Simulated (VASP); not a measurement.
# GaAs (Imm2) in VASP: single point with PBEsol

Aim: the single point of GaAs with PBEsol.

Everything below comes from runs of VASP 6.6.1. Logs are shortened: lines on timing, memory, paths and dates and some standing lists are left out, and cuts for length are marked.

## (1) The cell of the first run

It takes space group Imm2 (No. 44, orthorhombic). The conventional cell has a = 3.981 Å, b = 4.042 Å, c = 5.716 Å, α = 90.00°, β = 90.00°, γ = 90.00°. Within 3.2 Å of Ga (site symmetry mm2) lie 4 As at 2.46 to 2.47 Å. As (site symmetry mm2) has 4 Ga at 2.46 to 2.47 Å within 3.2 Å.

## (2) Single point, PBEsol

INCAR

```
SYSTEM = GaAs
  PREC = Accurate
  ENCUT = 500
  EDIFF = 1E-6
  ISMEAR = 0
  SIGMA = 0.01
  LREAL = .False.
  LASPH = .True.
  NELM = 120
  ALGO = Normal
  ISIF = 2
  LWAVE = .False.
  LCHARG = .False.
  GGA = PS
  NBANDS = 16
  GGA_COMPAT = .False.
```

KPOINTS

```
Automatic mesh
0
Gamma
  10 10 10
  0 0 0
```

POSCAR

```
GaAs
1.0
   -0.0216132464      2.8363978602      2.8580111066
    2.8363978602     -0.0216132464      2.8580111066
    2.8147846138      2.8147846138      0.0000000000
Ga As
1 1
Direct
   -0.0010120431     -0.0010120431      0.0010120431
    0.2510120431      0.2510120431      0.2489879569
```

Potentials or basis: VASP PAW PBE potentials, release 64 (Ga_d, As).

Started as:

```bash
$ cat potpaw_PBE.64/Ga_d/POTCAR potpaw_PBE.64/As/POTCAR > POTCAR
$ mpirun -np 1 vasp_std > vasp.out
```

OUTCAR:

```text
SYSTEM = GaAs
   PREC = Accurate
   ENCUT = 500
   EDIFF = 1E-6
   ISMEAR = 0
   LREAL = .False.
   LASPH = .True.
   NELM = 120
   ISIF = 2
   GGA = PS

 ion  position               nearest neighbor table
   1  0.999  0.999  0.001-   2 2.46   2 2.46   2 2.47   2 2.47
   2  0.251  0.251  0.249-   1 2.46   1 2.46   1 2.47   1 2.47

  LATTYP: Found a body centered orthorhombic cell.
 ALAT       =     3.9807065760
 B/A-ratio  =     1.0153569451
 C/A-ratio  =     1.4359315624

  Lattice vectors:

 A1 = (   0.0216132464,  -2.8363978602,  -2.8580111066)
 A2 = (  -0.0216132464,   2.8363978602,  -2.8580111066)
 A3 = (   2.8363978602,  -0.0216132464,   2.8580111066)

Analysis of symmetry for initial positions (statically):
=====================================================================
 Subroutine PRICEL returns:
 Original cell was already a primitive cell.

 Routine SETGRP: Setting up the symmetry group for a
 body centered orthorhombic supercell.

 Subroutine GETGRP returns: Found  4 space group operations
 (whereof  4 operations were pure point group operations)
 out of a pool of  8 trial point group operations.

The static configuration has the point symmetry C_2v.

Analysis of symmetry for dynamics (positions and initial velocities):
=====================================================================
 Subroutine PRICEL returns:
 Original cell was already a primitive cell.

 Routine SETGRP: Setting up the symmetry group for a
 body centered orthorhombic supercell.

 Subroutine GETGRP returns: Found  4 space group operations
 (whereof  4 operations were pure point group operations)
 out of a pool of  8 trial point group operations.

The dynamic configuration has the point symmetry C_2v.

 Subroutine INISYM returns: Found  4 space group operations
 (whereof  4 operations are pure point group operations),
 and found     1 'primitive' translations

----------------------------------------------------------------------------------------

                                     Primitive cell

  volume of cell :      45.9836

  direct lattice vectors                    reciprocal lattice vectors
    -0.021613246  2.836397860  2.858011107    -0.174946836  0.174946836  0.174946836
     2.836397860 -0.021613246  2.858011107     0.174946836 -0.174946836  0.174946836
     2.814784614  2.814784614  0.000000000     0.177633485  0.177633485 -0.174946836
[... 83 lines left out ...]
   NELM   =    120;   NELMIN=  2; NELMDL= -5     # of ELM steps
   EDIFF  = 0.1E-05   stopping-criterion for ELM
   LREAL  =      F    real-space projection
   EDIFFG = 0.1E-04   stopping-criterion for IOM
   NSW    =      0    number of steps for IOM
   IBRION =     -1    ionic relax: 0-MD 1-quasi-New 2-CG
   NFREE  =      0    steps in history (QN), initial steepest desc. (CG)
   ISIF   =      2    stress and relaxation
   ISYM   =      2    0-nonsym 1-usesym 2-fastsym
   POTIM  = 0.5000    time-step for ionic-motion
   TEBEG  =    0.0;   TEEND  =   0.0 temperature during run
   PSTRESS=    0.0 pullay stress
   NELECT =      18.0000    total number of electrons
   NUPDOWN=      -1.0000    fix difference up-down
   EMIN   =  10.00;   EMAX   =-10.00  energy-range for DOS
   EFERMI =   0.00;   METHOD = LEGACY
   ISMEAR =     0;   SIGMA  =   0.01  broadening in eV -4-tet -1-fermi 0-gaus
   EFERMI_NEDOS =   21; number of points for ismear=-14 and -15
   IALGO  =     38    algorithm
   IMIX   =      4    mixing-type and parameters
     AMIX     =   0.40;   BMIX     =  1.00
     AMIX_MAG =   1.60;   BMIX_MAG =  1.00
  volume/ion in A,a.u.               =      22.99       155.16
  Fermi-wavevector in a.u.,A,eV,Ry     =   1.197562  2.263064 19.512860  1.434155
  Thomas-Fermi vector in A             =   2.333474
   LORBIT       =      0    0 simple, 1 ext, 2 COOP (PROOUT), +10 PAW based schemes
   GGA     = PS    functional components
   LHFCALC =     F    Hartree Fock is set to
   AEXX    =    0.0000 exact exchange contribution
   IVDW    =     0    specifies the selected vdW correction
   LEPSILON=     F    determine dielectric tensor
   LRPA    =     F    only Hartree local field effects (RPA)
 non-spin polarized calculation
 Gauss-broadening in eV      SIGMA  =   0.01
  energy-cutoff  :      500.00
  volume of cell :       45.98
 maximum number of plane-waves:      1211
 NGX is ok and might be reduce to    30
   NGX = 15   NGY = 15   NGZ = 15

 number of electron      17.9999989 magnetization

 Free energy of the ion-electron system (eV)
  ---------------------------------------------------
  ext. energy  EPLUGINS =         0.00000000
  ---------------------------------------------------
  free energy    TOTEN  =        -9.08784751 eV

  energy without entropy =       -9.08784751  energy(sigma->0) =       -9.08784751

 E-fermi :   3.7962     XC(G=0):  -9.6945

 val. band max:        3.7135926370   @ k =   0.0000   0.0000   0.0000
 cond. band min:       3.9619138863   @ k =   0.0000   0.0000   0.0000
 fundamental gap:      0.2483212493
 Fermi energy:         3.7961868118

 k-point     1 :       0.0000    0.0000    0.0000
  band No.  band energies     occupation
      1     -11.1042      2.00000
      2     -11.1024      2.00000
      3     -11.1022      2.00000
      4     -11.0277      2.00000
      5     -11.0266      2.00000
      6      -8.9862      2.00000
[... 433 lines left out ...]
      3     -11.0674      2.00000
      4     -11.0429      2.00000
      5     -11.0189      2.00000
      6      -7.3031      2.00000
[... 8 lines left out ...]
     15      15.8623      0.00000
     16      16.2005      0.00000

 [... further k-points ...]

------------------------ aborting loop because EDIFF is reached ----------------------------------------

  FORCE on cell =-STRESS in cart. coord.  units (eV):
  Direction    XX          YY          ZZ          XY          YZ          ZX
  --------------------------------------------------------------------------------------
  -------------------------------------------------------------------------------------
  Total       -0.1973884     -0.1973884     -0.3339254      0.2368143      0.0000000      0.0000000
  in kB       -6.8774783     -6.8774783    -11.6347493      8.2511694      0.0000000      0.0000000
  external PRESSURE =      -8.4632353 kB  Pullay stress =       0.0000000 kB

 VOLUME and BASIS-vectors are now :
 -----------------------------------------------------------------------------
  energy-cutoff  :      500.00
  volume of cell :       45.98
      direct lattice vectors                 reciprocal lattice vectors
    -0.021613246  2.836397860  2.858011107    -0.174946836  0.174946836  0.174946836
     2.836397860 -0.021613246  2.858011107     0.174946836 -0.174946836  0.174946836
     2.814784614  2.814784614  0.000000000     0.177633485  0.177633485 -0.174946836

 POSITION                                       TOTAL-FORCE (eV/Angst)
 -----------------------------------------------------------------------------------
      2.81478      2.81478      5.71024        -0.000000     -0.000000      0.000519
      1.40739      1.40739      1.43479         0.000000      0.000000     -0.000519
 -----------------------------------------------------------------------------------
    total drift:                                0.000001      0.000001     -0.000262

  FREE ENERGIE OF THE ION-ELECTRON SYSTEM (eV)
  ---------------------------------------------------
  free  energy   TOTEN  =        -9.0878475051 eV

  energy  without entropy=       -9.0878475051  energy(sigma->0) =       -9.08784751
```

OSZICAR:

```text
N       E                     dE             d eps       ncg     rms          rms(c)
DAV:   1     0.824814088038E+02    0.82481E+02   -0.87233E+03  5592   0.150E+03
DAV:   2    -0.276187544465E+01   -0.85243E+02   -0.81442E+02  6344   0.307E+02
DAV:   3    -0.918461805460E+01   -0.64227E+01   -0.64043E+01  6560   0.657E+01
DAV:   4    -0.928094416162E+01   -0.96326E-01   -0.96312E-01  6976   0.899E+00
DAV:   5    -0.928227674260E+01   -0.13326E-02   -0.13326E-02  6680   0.956E-01    0.288E+00
DAV:   6    -0.911966325600E+01    0.16261E+00   -0.22450E-01  8464   0.900E+00    0.169E+00
DAV:   7    -0.908943222911E+01    0.30231E-01   -0.57118E-02  8192   0.197E+00    0.532E-01
DAV:   8    -0.908762842621E+01    0.18038E-02   -0.90428E-03  6840   0.108E+00    0.100E-01
DAV:   9    -0.908779472086E+01   -0.16629E-03   -0.68515E-04  7136   0.327E-01    0.429E-02
DAV:  10    -0.908782634613E+01   -0.31625E-04   -0.48082E-05  7976   0.676E-02    0.230E-02
DAV:  11    -0.908784748737E+01   -0.21141E-04   -0.24469E-05  6240   0.490E-02    0.249E-03
DAV:  12    -0.908784750509E+01   -0.17719E-07   -0.79482E-07  5432   0.135E-02
   1 F= -.90878475E+01 E0= -.90878475E+01  d E =-.133271E-34
```

stdout:

```text
POSCAR found type information on POSCAR GaAs
 POSCAR found :  2 types and       2 ions
 scaLAPACK will be used
 -----------------------------------------------------------------------------
|                                                                             |
|                                                                             |
|     You enforced a specific xc type in the INCAR file but a different       |
|     I HOPE YOU KNOW WHAT YOU ARE DOING!                                     |
|                                                                             |
 -----------------------------------------------------------------------------

 LDA part: xc-table for (Slater+PW92), standard interpolation
 POSCAR, INCAR and KPOINTS ok, starting setup
 FFT: planning ... GRIDC
 FFT: planning ... GRID_SOFT
 FFT: planning ... GRID
 WAVECAR not read
 entering main loop
```

Wall time 92 s (1 thread of Intel Xeon Platinum 8375C at 2.90GHz (Ice Lake), shared host); peak memory 0.26 GiB.

What came out:

```
Free energy            : -9.0878 eV
Pressure               : -0.8 GPa
Band gap on the k mesh : 0.25 eV
```

Stress tensor (GPa, compression positive):
```
-0.69  0.83  0.00
 0.83 -0.69  0.00
 0.00  0.00 -1.16
```

Levels at points of the mesh, in eV from the valence-band top:
| k point | band 6 | band 7 | band 8 | band 9 | band 10 | band 11 | band 12 | band 13 |
| --- | --- | --- | --- | --- | --- | --- | --- | --- |
| (0.00, 0.00, 0.00) | -12.70 | -0.12 | -0.11 | 0.00 | 0.25 | 3.53 | 3.63 | 3.69 |
| (0.50, 0.00, 0.00) | -11.01 | -6.67 | -1.21 | -1.10 | 0.87 | 4.50 | 4.59 | 7.53 |
| (0.50, 0.50, 0.00) | -10.27 | -6.87 | -2.76 | -2.59 | 1.29 | 1.61 | 9.88 | 9.95 |
| (0.00, 0.00, 0.50) | -10.95 | -6.64 | -1.24 | -1.22 | 0.74 | 4.46 | 4.47 | 7.45 |
| (0.50, 0.00, 0.50) | -10.25 | -6.83 | -2.73 | -2.72 | 1.29 | 1.48 | 9.88 | 9.90 |

Caveat: the PAW data sets were made with another functional, which shifts forces and pressure a little. A k mesh can miss the band edges.
